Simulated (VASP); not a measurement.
# Al12Cl in VASP: single point with PBE+D3(BJ)

Aim: the single point of Al12Cl with PBE+D3(BJ).

Program: VASP 6.6.1. These are calculated values, not measurements. Logs are shortened: lines on timing, memory, paths and dates and some standing lists are left out, and cuts for length are marked.

**1. The cell of the first run**

The cell holds a slab with vacuum, 13 atoms: a = 5.631 Å, b = 5.631 Å, c = 21.150 Å, α = 90.00°, β = 90.00°, γ = 90.00°.

**2. Single point, PBE+D3(BJ)**

INCAR

```
SYSTEM = Al12Cl
  PREC = Accurate
  ENCUT = 520
  EDIFF = 1E-6
  ISMEAR = 0
  SIGMA = 0.1
  LREAL = .False.
  LASPH = .True.
  NELM = 80
  ALGO = Normal
  ISIF = 2
  LWAVE = .False.
  LCHARG = .True.
  LDIPOL = .True.
  IDIPOL = 3
  DIPOL = 0.5 0.5 0.306
  GGA = PE
  IVDW = 12
  LELF = .True.
  LVHAR = .True.
  LVACPOTAV = .True.
  NBANDS = 34
```

KPOINTS

```
regular mesh
0
Gamma
  5 5 1
  0 0 0
```

POSCAR

```
Al12Cl
1.0
    5.6314608525      0.0000000000      0.0000000000
    0.0000000000      5.6314608525      0.0000000000
    0.0000000000      0.0000000000     21.1495692393
Al Cl
12 1
Direct
    0.2500000000      0.2500000000      0.1891291475
    0.2500000000      0.7500000000      0.1891291475
    0.7500000000      0.2500000000      0.1891291475
    0.7500000000      0.7500000000      0.1891291475
    0.0000000000      0.0000000000      0.2871045368
    0.0000000000      0.5000000000      0.2871045368
    0.5000000000      0.0000000000      0.2871045368
    0.5000000000      0.5000000000      0.2871045368
    0.2500000000      0.2500000000      0.3853302707
    0.2500000000      0.7500000000      0.3853302707
    0.7500000000      0.2500000000      0.3853302707
    0.7500000000      0.7500000000      0.3853302707
    0.3333333333      0.5000000000      0.5271771313
```

Potentials or basis: VASP PAW PBE potentials, release 64 (Al, Cl).

The run is started by

```console
cat potpaw_PBE.64/Al/POTCAR potpaw_PBE.64/Cl/POTCAR > POTCAR
mpirun -np 1 vasp_std > vasp.out
```

OUTCAR:

```text
SYSTEM = Al12Cl
   PREC = Accurate
   ENCUT = 520
   EDIFF = 1E-6
   ISMEAR = 0
   LREAL = .False.
   LASPH = .True.
   NELM = 80
   ISIF = 2
   GGA = PE
   IVDW = 12
 IVDW          = 12

 ion  position               nearest neighbor table
   1  0.250  0.250  0.189-   2 2.82   3 2.82   2 2.82   3 2.82   7 2.87   8 2.87   5 2.87   6 2.87

   2  0.250  0.750  0.189-   1 2.82   4 2.82   1 2.82   4 2.82   7 2.87   8 2.87   5 2.87   6 2.87

   3  0.750  0.250  0.189-   1 2.82   4 2.82   4 2.82   1 2.82   7 2.87   8 2.87   5 2.87   6 2.87
[... 15 lines left out ...]
  11  0.750  0.250  0.385-   9 2.82  12 2.82  12 2.82   9 2.82   5 2.88   6 2.88   7 2.88   8 2.88

  12  0.750  0.750  0.385-  10 2.82  11 2.82  11 2.82  10 2.82   5 2.88   6 2.88   7 2.88   8 2.88

  13  0.333  0.500  0.527-

  LATTYP: Found a simple tetragonal cell.
 ALAT       =     5.6314608525
 C/A-ratio  =     3.7556097420

  Lattice vectors:

 A1 = (   5.6314608525,   0.0000000000,   0.0000000000)
 A2 = (   0.0000000000,   5.6314608525,   0.0000000000)
 A3 = (   0.0000000000,   0.0000000000,  21.1495692393)

Analysis of symmetry for initial positions (statically):
=====================================================================
 Subroutine PRICEL returns:
 Original cell was already a primitive cell.

 Routine SETGRP: Setting up the symmetry group for a
 simple tetragonal supercell.

 Subroutine GETGRP returns: Found  2 space group operations
 (whereof  2 operations were pure point group operations)
 out of a pool of 16 trial point group operations.

The static configuration has the point symmetry C_1h.

Analysis of symmetry for dynamics (positions and initial velocities):
=====================================================================
 Subroutine PRICEL returns:
 Original cell was already a primitive cell.

 Routine SETGRP: Setting up the symmetry group for a
 simple tetragonal supercell.

 Subroutine GETGRP returns: Found  2 space group operations
 (whereof  2 operations were pure point group operations)
 out of a pool of 16 trial point group operations.

The dynamic configuration has the point symmetry C_1h.

 Subroutine INISYM returns: Found  2 space group operations
 (whereof  2 operations are pure point group operations),
 and found     1 'primitive' translations

----------------------------------------------------------------------------------------

                                     Primitive cell

  volume of cell :     670.7237

  direct lattice vectors                    reciprocal lattice vectors
     5.631460853  0.000000000  0.000000000     0.177573817  0.000000000  0.000000000
     0.000000000  5.631460853  0.000000000     0.000000000  0.177573817  0.000000000
     0.000000000  0.000000000 21.149569239     0.000000000  0.000000000  0.047282287

  length of vectors
     5.631460853  5.631460853 21.149569239     0.177573817  0.177573817  0.047282287

  position of ions in fractional coordinates (direct lattice)
     0.250000000  0.250000000  0.189129147
     0.250000000  0.750000000  0.189129147
     0.750000000  0.250000000  0.189129147
     0.750000000  0.750000000  0.189129147
     0.000000000  0.000000000  0.287104537
     0.000000000  0.500000000  0.287104537
     0.500000000  0.000000000  0.287104537
     0.500000000  0.500000000  0.287104537
     0.250000000  0.250000000  0.385330271
     0.250000000  0.750000000  0.385330271
     0.750000000  0.250000000  0.385330271
     0.750000000  0.750000000  0.385330271
     0.333333333  0.500000000  0.527177131

  ion indices of the primitive-cell ions
   primitive index   ion index
                 1           1
                 2           2
                 3           3
                 4           4
                 5           5
                 6           6
                 7           7
                 8           8
                 9           9
                10          10
                11          11
                12          12
                13          13

----------------------------------------------------------------------------------------

 KPOINTS: regular mesh

Automatic generation of k-mesh.
 Grid dimensions read from file:
 generate k-points for:    5    5    1

 Generating k-lattice:

  Cartesian coordinates                     Fractional coordinates (reciprocal lattice)
     0.035514763  0.000000000  0.000000000     0.200000000  0.000000000  0.000000000
     0.000000000  0.035514763  0.000000000     0.000000000  0.200000000  0.000000000
     0.000000000  0.000000000  0.047282287     0.000000000  0.000000000  1.000000000

  Length of vectors
     0.035514763  0.035514763  0.047282287

  Shift w.r.t. Gamma in fractional coordinates (k-lattice)
     0.000000000  0.000000000  0.000000000

 Subroutine IBZKPT returns following result:
 ===========================================

 Found      9 irreducible k-points:

 Following reciprocal coordinates:
            Coordinates               Weight
  0.000000  0.000000  0.000000      1.000000
  0.200000  0.000000  0.000000      2.000000
  0.000000  0.200000  0.000000      2.000000
  0.400000  0.000000  0.000000      2.000000
  0.000000  0.400000  0.000000      2.000000
  0.200000  0.200000  0.000000      4.000000
  0.400000  0.200000  0.000000      4.000000
 -0.200000  0.400000  0.000000      4.000000
  0.400000  0.400000  0.000000      4.000000
   k-points           NKPTS =      9   k-points in BZ     NKDIM =      9   number of bands    NBANDS=     34
   number of dos      NEDOS =    301   number of ions     NIONS =     13
   total plane-waves  NPLWV = 282240
   dimension x,y,z NGX =    42 NGY =   42 NGZ =  160
   dimension x,y,z NGXF=    84 NGYF=   84 NGZF=  320
   ions per type =              12   1
   NGX,Y,Z   is equivalent  to a cutoff of  12.40, 12.40, 12.58 a.u.
   NGXF,Y,Z  is equivalent  to a cutoff of  24.80, 24.80, 25.15 a.u.
 SYSTEM =  Al12Cl
   PREC   = accura    normal or accurate (medium, high low for compatibility)
   ISTART =      0    job   : 0-new  1-cont  2-samecut
   ICHARG =      2    charge: 1-file 2-atom 10-const
   ISPIN  =      1    spin polarized calculation?
   LNONCOLLINEAR =      F non collinear calculations
   LSORBIT =      F    spin-orbit coupling
   LASPH  =      T    aspherical Exc in radial PAW
   ENCUT  =  520.0 eV  38.22 Ry    6.18 a.u.  10.47 10.47 39.32*2*pi/ulx,y,z
   NELM   =     80;   NELMIN=  2; NELMDL= -5     # of ELM steps
   EDIFF  = 0.1E-05   stopping-criterion for ELM
   LREAL  =      F    real-space projection
   EDIFFG = 0.1E-04   stopping-criterion for IOM
   NSW    =      0    number of steps for IOM
   IBRION =     -1    ionic relax: 0-MD 1-quasi-New 2-CG
   NFREE  =      0    steps in history (QN), initial steepest desc. (CG)
   ISIF   =      2    stress and relaxation
   ISYM   =      2    0-nonsym 1-usesym 2-fastsym
   POTIM  = 0.5000    time-step for ionic-motion
   TEBEG  =    0.0;   TEEND  =   0.0 temperature during run
   PSTRESS=    0.0 pullay stress
   NELECT =      43.0000    total number of electrons
   NUPDOWN=      -1.0000    fix difference up-down
   EMIN   =  10.00;   EMAX   =-10.00  energy-range for DOS
   EFERMI =   0.00;   METHOD = LEGACY
   ISMEAR =     0;   SIGMA  =   0.10  broadening in eV -4-tet -1-fermi 0-gaus
   EFERMI_NEDOS =   21; number of points for ismear=-14 and -15
   IALGO  =     38    algorithm
   IMIX   =      4    mixing-type and parameters
     AMIX     =   0.40;   BMIX     =  1.00
     AMIX_MAG =   1.60;   BMIX_MAG =  1.00
  volume/ion in A,a.u.               =      51.59       348.17
  Fermi-wavevector in a.u.,A,eV,Ry     =   0.655214  1.238175  5.841052  0.429305
  Thomas-Fermi vector in A             =   1.726018
   LORBIT       =      0    0 simple, 1 ext, 2 COOP (PROOUT), +10 PAW based schemes
   GGA     = PE    functional components
   LHFCALC =     F    Hartree Fock is set to
   AEXX    =    0.0000 exact exchange contribution
   IVDW    =    12    specifies the selected vdW correction
   LEPSILON=     F    determine dielectric tensor
   LRPA    =     F    only Hartree local field effects (RPA)
 non-spin polarized calculation
 Gauss-broadening in eV      SIGMA  =   0.10
  energy-cutoff  :      520.00
  volume of cell :      670.72
 maximum number of plane-waves:     18155
 NGX is ok and might be reduce to    42

 dipolmoment           0.000000      0.000000     -0.010715 electrons x Angstroem

 number of electron      43.0000000 magnetization

 dipolmoment           0.000000      0.000000      0.522933 electrons x Angstroem

 Free energy of the ion-electron system (eV)
  ---------------------------------------------------
  ext. energy  EPLUGINS =         0.00000000
  ---------------------------------------------------
  free energy    TOTEN  =       -43.56274174 eV

  energy without entropy =      -43.53973554  energy(sigma->0) =      -43.55123864

 E-fermi :  -1.3668     XC(G=0):  -4.3507

 val. band max:       -1.4134336989   @ k =   0.0000   0.4000   0.0000
 cond. band min:      -1.3651258874   @ k =   0.0000   0.0000   0.0000
 fundamental gap:      0.0483078116
 Fermi energy:        -1.3668216014

 k-point     1 :       0.0000    0.0000    0.0000
  band No.  band energies     occupation
      1     -14.0500      2.00000
      2     -11.6952      2.00000
      3      -9.5467      2.00000
      4      -7.1842      2.00000
      5      -7.1842      2.00000
      6      -7.0630      2.00000
[... 313 lines left out ...]
     32       1.7122      0.00000
     33       1.7980      0.00000
 [bands above 33 left out]

------------------------ aborting loop because EDIFF is reached ----------------------------------------

 Edisp (eV)   -2.73341

 E8    (eV) :    -1.2690

  FORCE on cell =-STRESS in cart. coord.  units (eV):
  Direction    XX          YY          ZZ          XY          YZ          ZX
  --------------------------------------------------------------------------------------
  -------------------------------------------------------------------------------------
  Total      -6.50495    -6.81725    -6.29342     0.00000     0.00000    -0.32344
  in kB     -15.53856   -16.28457   -15.03327     0.00000     0.00000    -0.77262
  external pressure =      -15.62 kB  Pullay stress =        0.00 kB

 VOLUME and BASIS-vectors are now :
 -----------------------------------------------------------------------------
  energy-cutoff  :      520.00
  volume of cell :      670.72
      direct lattice vectors                 reciprocal lattice vectors
     5.631460853  0.000000000  0.000000000     0.177573817  0.000000000  0.000000000
     0.000000000  5.631460853  0.000000000     0.000000000  0.177573817  0.000000000
     0.000000000  0.000000000 21.149569239     0.000000000  0.000000000  0.047282287

 POSITION                                       TOTAL-FORCE (eV/Angst)
 -----------------------------------------------------------------------------------
      1.40787      1.40787      4.00000        -0.008161      0.029116      0.095687
      1.40787      4.22360      4.00000        -0.008161     -0.029116      0.095687
      4.22360      1.40787      4.00000         0.004434     -0.047676      0.002388
      4.22360      4.22360      4.00000         0.004434      0.047676      0.002388
      0.00000      0.00000      6.07214        -0.052824      0.000000     -0.038381
      0.00000      2.81573      6.07214         0.016956      0.000000      0.041156
      2.81573      0.00000      6.07214         0.051329      0.000000     -0.008464
      2.81573      2.81573      6.07214        -0.004261      0.000000      0.090806
      1.40787      1.40787      8.14957         0.017513      0.058155      0.616077
      1.40787      4.22360      8.14957         0.017513     -0.058155      0.616077
      4.22360      1.40787      8.14957         0.035762     -0.066485      0.126921
      4.22360      4.22360      8.14957         0.035762      0.066485      0.126921
      1.87715      2.81573     11.14957        -0.110298      0.000000     -1.767264
 -----------------------------------------------------------------------------------
    total drift:                                0.000019     -0.000000     -0.000207

  FREE ENERGIE OF THE ION-ELECTRON SYSTEM (eV)
  ---------------------------------------------------
  free  energy   TOTEN  =       -46.2961492647 eV

  energy  without entropy=      -46.2731430688  energy(sigma->0) =      -46.28464617

 vacuum level on the upper side and lower side of the slab         5.996         3.013
```

Wall time 3.8 min (1 thread of Intel Xeon 6975P-C (Granite Rapids), shared host); peak memory 0.65 GiB.

Results:

| Property | Result |
| --- | --- |
| Free energy | -46.2961 eV |
| Largest force | 1.771 eV/Å |
| Band gap on the k mesh | zero (an odd number of electrons rules out a gap without spin polarisation) |
| Dispersion energy per atom | -0.210 eV |

Forces on the atoms (eV/Å):
```
Al  -0.008  0.029  0.096
Al  -0.008 -0.029  0.096
Al   0.004 -0.048  0.002
Al   0.004  0.048  0.002
Al  -0.053  0.000 -0.038
Al   0.017  0.000  0.041
Al   0.051  0.000 -0.008
Al  -0.004  0.000  0.091
Al   0.018  0.058  0.616
Al   0.018 -0.058  0.616
Al   0.036 -0.066  0.127
Al   0.036  0.066  0.127
Cl  -0.110  0.000 -1.767
```

Levels at points of the mesh, in eV from the Fermi level:
```tsv
k point	band 20	band 21	band 22	band 23	band 24	band 25
(0.00, 0.00, 0.00)	-0.48	-0.45	-0.28	0.00	0.02	0.05
```

The gap in the log of VASP goes by the Fermi energy; the results here count the filled bands.